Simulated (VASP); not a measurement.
# MgSi10N16 (a cell with a defect) in VASP: further runs, part 2 of 2

VASP 6.6.1. The steps go on from the part before.

**3. Single point, LDA**

Contents of INCAR:

```
SYSTEM = MgSi10N16
PREC     = Accurate       ! precision mode
ENCUT    = 520            ! plane-wave cutoff, eV
EDIFF    = 1E-6           ! SCF threshold, eV
ISMEAR   = -1             ! smearing method
SIGMA    = 0.01           ! smearing width, eV
LREAL    = .FALSE.        ! projectors in reciprocal space
LASPH    = .TRUE.         ! aspherical terms in the spheres
NELM     = 120            ! most SCF steps
ALGO     = Normal         ! electronic algorithm
ISIF     = 2              ! what is computed and relaxed
LWAVE    = .FALSE.        ! write WAVECAR
LCHARG   = .FALSE.        ! write CHGCAR
NELECT   = 126.0        
NBANDS   = 80             ! bands
GGA_COMPAT= .FALSE.
```

Contents of KPOINTS:

```
Automatic mesh
0
Gamma
  1 1 1
  0.25 0.25 0.25
```

Contents of POSCAR:

```
MgSi10N16
1.0
    7.6633664400      0.0000000000      0.0000000000
   -3.8316832200      6.6366700100      0.0000000000
    0.0000000000      0.0000000000      5.8523085700
Si Mg N
10 1 16
Direct
    0.2217632700      0.8332222500      0.3742140000
    0.8118527100      0.5764808200      0.1327524900
    0.1806805200      0.4062808400      0.3650912400
    0.5888781900      0.7611744400      0.3756430000
    0.7578220300      0.1632376400      0.1199808100
    0.2139343400      0.8375874200      0.8849527500
    0.8240054700      0.5851830800      0.6278875000
    0.1763902900      0.4193447700      0.8724238200
    0.5549089900      0.7062824400      0.8767567300
    0.7705737400      0.1633083500      0.6327466700
    0.4122068800      0.2396398100      0.6420725600
    0.3295576600      0.6715201300      0.3750634800
    0.6776590600      0.3276918400      0.1327380400
    0.9626294300      0.6615209100      0.3773109800
    0.2764674500      0.9645027400      0.1309297100
    0.6786124800      0.7071926200      0.1326604000
    0.3523021800      0.3352640400      0.3619553600
    0.0291504700      0.3164421300      0.1166218800
    0.7006106700      0.0231004800      0.3771551000
    0.3147070500      0.6804266200      0.8765963400
    0.6972462500      0.3342140400      0.6369302400
    0.9552702200      0.6661858100      0.8826662400
    0.2638845500      0.9513295700      0.6290421600
    0.6793747800      0.7050137400      0.6194995000
    0.3952470900      0.4182452500      0.8703982400
    0.0366971700      0.3147986800      0.6213289500
    0.6944402300      0.0092633300      0.8756207200
```

Potentials or basis: VASP PAW LDA potentials, release 64 (Si, Mg, N).

Run with:

```sh
cat potpaw_LDA.64/Si/POTCAR potpaw_LDA.64/Mg/POTCAR potpaw_LDA.64/N/POTCAR > POTCAR
mpirun -np 1 vasp_std > vasp.out
```

OUTCAR:

```text
SYSTEM = MgSi10N16
   PREC = Accurate
   ENCUT = 520
   EDIFF = 1E-6
   ISMEAR = -1
   LREAL = .FALSE.
   LASPH = .TRUE.
   NELM = 120
   ISIF = 2
   NELECT = 126.0

 ion  position               nearest neighbor table
   1  0.222  0.833  0.374-  15 1.67  23 1.69  14 1.75  12 1.80   6 2.86   6 2.99   7 3.05   2 3.09
                            11 3.12   4 3.13   3 3.13
   2  0.812  0.576  0.133-  13 1.65  14 1.75  22 1.75  16 1.75   7 2.90   7 2.96   5 2.98   9 3.01
                             4 3.06   6 3.07   1 3.09
   3  0.181  0.406  0.365-  17 1.66  12 1.77  18 1.77  26 1.78   8 2.89   4 2.95   8 2.97  11 3.11
                             1 3.13
   4  0.589  0.761  0.376-  16 1.72  24 1.73  19 1.74  12 1.75   9 2.94   3 2.95   9 2.96   2 3.06
                            10 3.07   5 3.07   7 3.11   1 3.13
   5  0.758  0.163  0.120-  13 1.66  27 1.76  19 1.77  18 1.81  10 2.85   2 2.98  10 3.00   4 3.07

   6  0.214  0.838  0.885-  15 1.67  23 1.68  20 1.73  22 1.75   1 2.86   1 2.99  11 3.02   7 3.03
                             2 3.07   8 3.07
   7  0.824  0.585  0.628-  21 1.67  22 1.73  14 1.73  24 1.76   2 2.90  11 2.94   2 2.96   9 3.02
                             6 3.03  10 3.05   1 3.05   4 3.11
   8  0.176  0.419  0.872-  25 1.68  20 1.73  18 1.75  26 1.76   9 2.62   3 2.89   3 2.97  10 3.06
                             6 3.07  11 3.08
   9  0.555  0.706  0.877-  20 1.75  16 1.77  24 1.78  25 1.92  27 2.01   8 2.62   4 2.94   4 2.96
                             2 3.01   7 3.02
  10  0.771  0.163  0.633-  21 1.66  27 1.75  19 1.76  26 1.77   5 2.85   5 3.00   7 3.05   8 3.06
                             4 3.07  11 3.08
  11  0.412  0.240  0.642-  23 1.92  21 1.93  17 1.94  25 1.96   7 2.94   6 3.02   8 3.08  10 3.08
                             3 3.11   1 3.12
  12  0.330  0.672  0.375-   4 1.75   3 1.77   1 1.80
  13  0.678  0.328  0.133-   2 1.65   5 1.66
  14  0.963  0.662  0.377-   7 1.73   2 1.75   1 1.75
  15  0.276  0.965  0.131-   6 1.67   1 1.67
  16  0.679  0.707  0.133-   4 1.72   2 1.75   9 1.77
  17  0.352  0.335  0.362-   3 1.66  11 1.94
  18  0.029  0.316  0.117-   8 1.75   3 1.77   5 1.81
  19  0.701  0.023  0.377-   4 1.74  10 1.76   5 1.77
  20  0.315  0.680  0.877-   6 1.73   8 1.73   9 1.75
  21  0.697  0.334  0.637-  10 1.66   7 1.67  11 1.93
  22  0.955  0.666  0.883-   7 1.73   6 1.75   2 1.75
  23  0.264  0.951  0.629-   6 1.68   1 1.69  11 1.92
  24  0.679  0.705  0.619-   4 1.73   7 1.76   9 1.78
  25  0.395  0.418  0.870-   8 1.68   9 1.92  11 1.96
  26  0.037  0.315  0.621-   8 1.76  10 1.77   3 1.78
  27  0.694  0.009  0.876-  10 1.75   5 1.76   9 2.01

  LATTYP: Found a hexagonal cell.
 ALAT       =     7.6633664400
 C/A-ratio  =     0.7636733302

  Lattice vectors:

 A1 = (   7.6633664400,   0.0000000000,   0.0000000000)
 A2 = (  -3.8316832200,   6.6366700100,   0.0000000000)
 A3 = (   0.0000000000,   0.0000000000,   5.8523085700)

Analysis of symmetry for initial positions (statically):
=====================================================================
 Subroutine PRICEL returns:
 Original cell was already a primitive cell.

 Routine SETGRP: Setting up the symmetry group for a
 hexagonal supercell.

 Subroutine GETGRP returns: Found  1 space group operations
 (whereof  1 operations were pure point group operations)
 out of a pool of 24 trial point group operations.

The static configuration has the point symmetry C_1 .
[... 121 lines left out ...]
 -0.250000  0.500000  0.250000      2.000000
  0.500000  0.250000  0.250000      2.000000
 -0.250000 -0.250000  0.250000      2.000000
  0.250000  0.500000  0.250000      2.000000
  0.500000 -0.250000  0.250000      2.000000
   k-points           NKPTS =      6   k-points in BZ     NKDIM =      6   number of bands    NBANDS=     80
   number of dos      NEDOS =    301   number of ions     NIONS =     27
   total plane-waves  NPLWV = 172800
   dimension x,y,z NGX =    60 NGY =   60 NGZ =   48
   dimension x,y,z NGXF=   120 NGYF=  120 NGZF=   96
   ions per type =              10   1  16
   NGX,Y,Z   is equivalent  to a cutoff of  13.02, 13.02, 13.64 a.u.
   NGXF,Y,Z  is equivalent  to a cutoff of  26.03, 26.03, 27.27 a.u.
 SYSTEM =  MgSi10N16
   PREC   = accura    normal or accurate (medium, high low for compatibility)
   ISTART =      0    job   : 0-new  1-cont  2-samecut
   ICHARG =      2    charge: 1-file 2-atom 10-const
   ISPIN  =      1    spin polarized calculation?
   LNONCOLLINEAR =      F non collinear calculations
   LSORBIT =      F    spin-orbit coupling
   LASPH  =      T    aspherical Exc in radial PAW
   ENCUT  =  520.0 eV  38.22 Ry    6.18 a.u.  14.25 14.25 10.88*2*pi/ulx,y,z
   NELM   =    120;   NELMIN=  2; NELMDL= -5     # of ELM steps
   EDIFF  = 0.1E-05   stopping-criterion for ELM
   LREAL  =      F    real-space projection
   EDIFFG = 0.1E-04   stopping-criterion for IOM
   NSW    =      0    number of steps for IOM
   IBRION =     -1    ionic relax: 0-MD 1-quasi-New 2-CG
   NFREE  =      0    steps in history (QN), initial steepest desc. (CG)
   ISIF   =      2    stress and relaxation
   ISYM   =      2    0-nonsym 1-usesym 2-fastsym
   POTIM  = 0.5000    time-step for ionic-motion
   TEBEG  =    0.0;   TEEND  =   0.0 temperature during run
   PSTRESS=    0.0 pullay stress
   NELECT =     126.0000    total number of electrons
   NUPDOWN=      -1.0000    fix difference up-down
   EMIN   =  10.00;   EMAX   =-10.00  energy-range for DOS
   EFERMI =   0.00;   METHOD = LEGACY
   ISMEAR =    -1;   SIGMA  =   0.01  broadening in eV -4-tet -1-fermi 0-gaus
   EFERMI_NEDOS =   21; number of points for ismear=-14 and -15
   IALGO  =     38    algorithm
   IMIX   =      4    mixing-type and parameters
     AMIX     =   0.40;   BMIX     =  1.00
     AMIX_MAG =   1.60;   BMIX_MAG =  1.00
  volume/ion in A,a.u.               =      11.02        74.39
  Fermi-wavevector in a.u.,A,eV,Ry     =   1.229229  2.322905 20.558444  1.511003
  Thomas-Fermi vector in A             =   2.364124
   LORBIT       =      0    0 simple, 1 ext, 2 COOP (PROOUT), +10 PAW based schemes
   GGA     = CA    functional components
   LHFCALC =     F    Hartree Fock is set to
   AEXX    =    0.0000 exact exchange contribution
   IVDW    =     0    specifies the selected vdW correction
   LEPSILON=     F    determine dielectric tensor
   LRPA    =     F    only Hartree local field effects (RPA)
 non-spin polarized calculation
  energy-cutoff  :      520.00
  volume of cell :      297.64
 maximum number of plane-waves:      8005
 NGX is ok and might be reduce to    60
   NGX = 29   NGY = 29   NGZ = 21

 number of electron     126.0000002 magnetization

 Free energy of the ion-electron system (eV)
  ---------------------------------------------------
  ext. energy  EPLUGINS =         0.00000000
  ---------------------------------------------------
  free energy    TOTEN  =      -203.61801704 eV

  energy without entropy =     -203.61735623  energy(sigma->0) =     -203.61768663

 E-fermi :   5.6463     XC(G=0): -10.9996

 val. band max:        5.6041042232   @ k =  -0.2500  -0.2500   0.2500
 cond. band min:       5.6876090401   @ k =  -0.2500  -0.2500   0.2500
 fundamental gap:      0.0835048169
 Fermi energy:         5.6462534373

 k-point     1 :       0.2500    0.2500    0.2500
  band No.  band energies     occupation
      1     -12.1222      2.00000
      2     -11.6638      2.00000
      3     -11.1386      2.00000
      4     -10.8295      2.00000
      5     -10.4205      2.00000
      6     -10.0773      2.00000
[... 457 lines left out ...]
     74      11.7441      0.00000
     75      11.9437      0.00000
 [bands above 75 left out]

------------------------ aborting loop because EDIFF is reached ----------------------------------------

  FORCE on cell =-STRESS in cart. coord.  units (eV):
  Direction    XX          YY          ZZ          XY          YZ          ZX
  --------------------------------------------------------------------------------------
  -------------------------------------------------------------------------------------
  Total       46.0510999     39.9437569     25.7678681     -1.0434785     -0.9417037      0.0978481
  in kB      247.8868884    215.0118810    138.7049749     -5.6169047     -5.0690644      0.5267029
  external PRESSURE =     200.5345814 kB  Pullay stress =       0.0000000 kB

 VOLUME and BASIS-vectors are now :
 -----------------------------------------------------------------------------
  energy-cutoff  :      520.00
  volume of cell :      297.64
      direct lattice vectors                 reciprocal lattice vectors
     7.663366440  0.000000000  0.000000000     0.130490954  0.075338988  0.000000000
    -3.831683220  6.636670010  0.000000000     0.000000000  0.150677975  0.000000000
     0.000000000  0.000000000  5.852308570     0.000000000  0.000000000  0.170872740

 POSITION                                       TOTAL-FORCE (eV/Angst)
 -----------------------------------------------------------------------------------
     -1.49319      5.52982      2.19002        -0.003468      0.002724     -0.160970
      4.01263      3.82591      0.77691        -0.066315      0.033852     -0.116383
     -0.17212      2.69635      2.13663         0.082525      0.090494     -0.013986
      1.59621      5.05166      2.19838         0.021284     -0.109058      0.029532
      5.18199      1.08335      0.70216         0.056708     -0.007265     -0.043927
     -1.56991      5.55879      5.17902         0.082298     -0.031922      0.251904
[... 19 lines left out ...]
     -0.92498      2.08921      3.63621        -0.162487      0.001163      0.179653
      5.28626      0.06148      5.12440        -0.057577      0.235109     -0.057677
 -----------------------------------------------------------------------------------
    total drift:                                0.000965     -0.000285     -0.000327

  FREE ENERGIE OF THE ION-ELECTRON SYSTEM (eV)
  ---------------------------------------------------
  free  energy   TOTEN  =      -203.6180170389 eV

  energy  without entropy=     -203.6173562309  energy(sigma->0) =     -203.61768663
```

It took 4.9 min on 1 thread of Intel Xeon 8481C, shared host; peak memory 0.39 GiB.

Results:

```yaml
Free_energy: -203.6180 eV
Largest_force: 0.482 eV/Å
```

Forces in eV/Å, atoms in the order of the input:
```
Si  -0.003  0.003 -0.161
Si  -0.066  0.034 -0.116
Si   0.083  0.090 -0.014
Si   0.021 -0.109  0.030
Si   0.057 -0.007 -0.044
Si   0.082 -0.032  0.252
Si  -0.056  0.089 -0.024
Si   0.001  0.115 -0.007
Si  -0.033 -0.076  0.016
Si   0.151 -0.032 -0.035
Mg   0.013  0.063 -0.019
N   -0.107 -0.042  0.072
N    0.268  0.161 -0.169
N   -0.004 -0.002  0.021
N    0.111 -0.466 -0.054
N   -0.098 -0.143  0.022
N   -0.267  0.193  0.142
N   -0.127  0.033  0.235
N   -0.030  0.132 -0.004
N    0.051 -0.138  0.060
N    0.121  0.091 -0.136
N    0.019 -0.004 -0.017
N    0.117 -0.168 -0.034
N   -0.058 -0.104  0.025
N   -0.027  0.085 -0.160
N   -0.162  0.001  0.180
N   -0.058  0.235 -0.058
```

Levels at points of the mesh, in eV from the Fermi level:
```
           k point  band 60  band 61  band 62  band 63  band 64  band 65  band 66  band 67
(0.25, 0.25, 0.25)    -0.64    -0.35    -0.25    -0.13     0.17     4.56     4.70     4.92
```

Caveat: the cell carries a net charge on a neutralising background, which shifts energy and pressure; the cell is charged against a uniform background, so pressure and absolute levels hang on convention.

**4. Single point, LDA**

Contents of INCAR:

```
PREC = Accurate
ENCUT = 520
EDIFF = 1E-6
ISMEAR = -1
SIGMA = 0.01
LREAL = F
LASPH = T
NELM = 120
ALGO = Normal
ISIF = 2
LWAVE = F
LCHARG = F
NELECT = 126.0
NBANDS = 80
GGA_COMPAT = F
```

KPOINTS is that of step 3.

Contents of POSCAR:

```
MgSi10N16
1.0
    7.6633664400      0.0000000000      0.0000000000
   -3.8316832200      6.6366700100      0.0000000000
    0.0000000000      0.0000000000      5.8523085700
Si Mg N
10 1 16
Direct
    0.2150637800      0.8370768400      0.3837709400
    0.8252685400      0.5847785300      0.1263419800
    0.1778556800      0.4191255100      0.3713783300
    0.5565377700      0.7063668300      0.3752110400
    0.7720497300      0.1630502900      0.1313869600
    0.2229450400      0.8329954600      0.8727373300
    0.8130691900      0.5760846100      0.6312469800
    0.1821842400      0.4062318800      0.8643859900
    0.5901883200      0.7606977700      0.8741830000
    0.7592905700      0.1628816600      0.6187167500
    0.4135428400      0.2386650400      0.1416496900
    0.3161361200      0.6801947900      0.3755723700
    0.6985788600      0.3338067400      0.1352465000
    0.9565018200      0.6655003200      0.3812075100
    0.2647757400      0.9506526800      0.1277780600
    0.6811557500      0.7051402000      0.1181073200
    0.3968024500      0.4182039100      0.3684656500
    0.0380163300      0.3145705800      0.1204547400
    0.6957617400      0.0089985000      0.3742801600
    0.3308876000      0.6714712000      0.8738417400
    0.6790161300      0.3272579400      0.6310405400
    0.9638721200      0.6609866400      0.8757563800
    0.2773842300      0.9643825400      0.6295176600
    0.6800797400      0.7070269900      0.6310712700
    0.3549187500      0.3366170800      0.8623996000
    0.0307841400      0.3160049300      0.6157730600
    0.7019895000      0.0227501400      0.8758191100
```

Run with:

```sh
cat potpaw_LDA.64/Si/POTCAR potpaw_LDA.64/Mg/POTCAR potpaw_LDA.64/N/POTCAR > POTCAR
mpirun -np 1 vasp_std > vasp.out
```

Run time: 6 min. Hardware: 1 thread of Intel Xeon (Emerald Rapids), shared host; peak memory 0.39 GiB.

It converged, with:

```yaml
Free_energy: -203.6218 eV
Largest_force: 0.488 eV/Å
```

Forces in eV/Å, atoms in the order of the input:
```
Si   0.077 -0.026  0.248
Si  -0.057  0.088 -0.020
Si   0.001  0.115 -0.009
Si  -0.037 -0.079  0.014
Si   0.145 -0.038 -0.036
Si  -0.004 -0.002 -0.159
Si  -0.063  0.034 -0.118
Si   0.086  0.089 -0.010
Si   0.018 -0.111  0.038
Si   0.064 -0.012 -0.038
Mg   0.005  0.081 -0.028
N    0.053 -0.137  0.059
N    0.116  0.091 -0.133
N    0.017 -0.003 -0.012
N    0.117 -0.166 -0.037
N   -0.058 -0.104  0.024
N   -0.021  0.084 -0.153
N   -0.159  0.000  0.170
N   -0.053  0.236 -0.057
N   -0.107 -0.040  0.070
N    0.263  0.162 -0.166
N   -0.006 -0.002  0.021
N    0.115 -0.471 -0.051
N   -0.095 -0.146  0.024
N   -0.266  0.186  0.136
N   -0.122  0.038  0.231
N   -0.029  0.132 -0.006
```

Levels at points of the mesh, in eV from the Fermi level:
```
           k point  band 59  band 60  band 61  band 62  band 63  band 64  band 65  band 66  band 67  band 68
(0.25, 0.25, 0.25)    -0.90    -0.63    -0.35    -0.25    -0.13     0.17     4.56     4.70     4.92     4.99
```

Caveat: the cell carries a net charge on a neutralising background, which shifts energy and pressure; the cell is charged against a uniform background, so pressure and absolute levels hang on convention.

**5. Single point, PBE**

Contents of INCAR:

```
SYSTEM = MgSi10N16
ALGO = Normal ; EDIFF = 1E-6
ENCUT = 520 ; GGA = PE
GGA_COMPAT = .FALSE. ; ISIF = 2
ISMEAR = -1 ; LASPH = .TRUE.
LCHARG = .FALSE. ; LREAL = .FALSE.
LWAVE = .FALSE. ; NBANDS = 80
NELECT = 126.0 ; NELM = 120
PREC = Accurate ; SIGMA = 0.01
```

KPOINTS is that of step 4.

Contents of POSCAR:

```
MgSi10N16
1.0
    7.6633664400      0.0000000000      0.0000000000
   -3.8316832200      6.6366700100      0.0000000000
    0.0000000000      0.0000000000      5.8523085700
Si Mg N
10 1 16
Direct
    0.2217631975      0.8332222322      0.3742140343
    0.8118527218      0.5764808246      0.1327525695
    0.1806805880      0.4062808601      0.3650913096
    0.5888782180      0.7611745035      0.3756430430
    0.7578220054      0.1632375873      0.1199808574
    0.2139343715      0.8375873731      0.8849528247
    0.8240055124      0.5851830804      0.6278874321
    0.1763902863      0.4193447913      0.8724237519
    0.5549089066      0.7062823664      0.8767567429
    0.7705737583      0.1633084059      0.6327467111
    0.4122069155      0.2396397587      0.6420726035
    0.3295577365      0.6715202042      0.3750634427
    0.6776590409      0.3276918992      0.1327380453
    0.9626293663      0.6615209124      0.3773109318
    0.2764673652      0.9645026784      0.1309296991
    0.6786124748      0.7071926121      0.1326604691
    0.3523021812      0.3352640702      0.3619552822
    0.0291505052      0.3164421309      0.1166218411
    0.7006107057      0.0231004404      0.3771550959
    0.3147070304      0.6804266286      0.8765962933
    0.6972462037      0.3342139954      0.6369301884
    0.9552702228      0.6661857518      0.8826662057
    0.2638844585      0.9513295057      0.6290421901
    0.6793748702      0.7050138086      0.6194994602
    0.3952471148      0.4182452941      0.8703982265
    0.0366971677      0.3147986862      0.6213289946
    0.6944402805      0.0092633806      0.8756207809
```

Potentials or basis: VASP PAW PBE potentials, release 64 (Si, Mg, N).

Run with:

```sh
cat potpaw_PBE.64/Si/POTCAR potpaw_PBE.64/Mg/POTCAR potpaw_PBE.64/N/POTCAR > POTCAR
mpirun -np 1 vasp_std > vasp.out
```

Wall time 6.8 min (1 thread of Intel Xeon (Emerald Rapids), shared host); peak memory 0.47 GiB.

It converged, with:

```yaml
Free_energy: -180.7748 eV
Largest_force: 0.289 eV/Å
```

Forces on the atoms (eV/Å):
```
Si   0.008 -0.021 -0.180
Si  -0.023  0.061 -0.114
Si   0.005  0.084 -0.015
Si  -0.002 -0.158  0.034
Si   0.098 -0.018 -0.070
Si   0.054 -0.031  0.282
Si  -0.025  0.129 -0.035
Si  -0.090  0.071 -0.011
Si  -0.043 -0.054  0.013
Si   0.197 -0.062 -0.015
Mg  -0.026  0.005  0.023
N   -0.151 -0.008  0.082
N    0.001  0.027 -0.168
N    0.016  0.016  0.014
N    0.035 -0.087 -0.066
N   -0.021 -0.026  0.004
N   -0.081  0.105  0.025
N   -0.089 -0.074  0.247
N   -0.010  0.130 -0.009
N    0.012 -0.056  0.054
N    0.020  0.024 -0.137
N    0.009  0.034 -0.007
N    0.039  0.004 -0.046
N    0.009  0.004  0.029
N    0.203 -0.120 -0.059
N   -0.122 -0.104  0.173
N   -0.021  0.127 -0.052
```

Levels at points of the mesh, in eV from the Fermi level:
| k point | band 60 | band 61 | band 62 | band 63 | band 64 | band 65 | band 66 | band 67 |
| --- | --- | --- | --- | --- | --- | --- | --- | --- |
| (0.25, 0.25, 0.25) | -0.63 | -0.34 | -0.25 | -0.14 | 0.17 | 4.68 | 4.84 | 5.07 |

Caveat: the cell carries a net charge on a neutralising background, which shifts energy and pressure; the cell is charged against a uniform background, so pressure and absolute levels hang on convention.
